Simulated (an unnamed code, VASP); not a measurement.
## BaGaGeH: VASP beside the unnamed code

```
Ba Ga Ge H
1.0
     4.59459    0.00000    0.00000
    -2.29729    3.97903    0.00000
     0.00000    0.00000    5.00526
Ba Ga Ge H
1 1 1 1
Direct
  0.33333 0.66667 0.00000
  0.00000 0.00000 0.55060
  0.66667 0.33333 0.44630
  0.00000 0.00000 0.88300
```

Change from the starting cell: strain +0.050 along x and y, -0.050 along z, atoms carried along.

Alike in both runs: task single point; functional LDA; k mesh 9 × 9 × 6; occupations gaussian, width 0.03 eV; no spin polarisation.

```csv
,VASP,unnamed code
version,VASP 6.6.1,unnamed code
potentials or method,"VASP PAW LDA potentials, release 64 (Ba_sv, Ga_d, Ge_d, H), cutoff 520 eV","scalar-relativistic, plane waves, PAW"
valence electrons in the cell,38,38
```

The unnamed code gave:

| Quantity | Value |
| --- | --- |
| gap on the k mesh at the Fermi level (eV) | 0.05 |
| least direct gap on the mesh (eV) | 0.43 |
| pressure (GPa) | -6.2 |
| traceless stress, the component that is largest in VASP (GPa) | 4.33 |
| rms of the force components (eV/Å) | 0.145 |

Task: What did VASP give for the same quantities?

Result: gap on the k mesh at the Fermi level (eV): 0.03; least direct gap on the mesh (eV): 0.41; pressure (GPa): -5.8; traceless stress, the component that is largest in VASP (GPa): 4.31; rms of the force components (eV/Å): 0.145.

LDA's correlation is that of Perdew and Zunger in VASP and of Perdew and Wang (1992) in the unnamed code. Atom by atom the forces differ by 0.014 eV/Å (rms over components).

Neither program's run includes spin-orbit coupling.
